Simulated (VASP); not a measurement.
A run of VASP 6.6.1:

INCAR

```
ALGO = Fast ; EDIFF = 1E-6
ENCUT = 520 ; GGA = PS
ISIF = 2 ; ISMEAR = 1
LASPH = T ; LCHARG = F
LREAL = F ; LWAVE = F
NBANDS = 35 ; NELM = 100
PREC = Accurate ; SIGMA = 0.01
```

Contents of KPOINTS:

```
k-points
0
Gamma
  10 10 10
```

The input POSCAR:

```
Ta2Si
1.0
   -3.0877629443      3.0877629443      2.5236412193
    3.0877629443     -3.0877629443      2.5236412193
    3.0877629443      3.0877629443     -2.5236412193
Ta Si
4 2
Direct
    0.6635932100      0.8364067900      0.5000000000
    0.8364067900      0.3364067900      0.1728135800
    0.3364067900      0.1635932100      0.5000000000
    0.1635932100      0.6635932100      0.8271864200
    0.2500000000      0.2500000000      0.0000000000
    0.7500000000      0.7500000000      0.0000000000
```

Potentials or basis: VASP PAW PBE potentials, release 64 (Ta_pv, Si).

The run is started by

```console
$ cat potpaw_PBE.64/Ta_pv/POTCAR potpaw_PBE.64/Si/POTCAR > POTCAR
$ mpirun -np 1 vasp_std > vasp.out
```

Hardware: 1 thread of Intel(R) Xeon(R) 6975P-C (Granite Rapids), with other jobs on the host.

Question: Estimate the wall time of this run.

Answer: Wall time 8 min on 1 thread of Intel(R) Xeon(R) 6975P-C (Granite Rapids), with other jobs on the host, peak memory 0.42 GiB. Counts: scf iterations 15, k points 102.
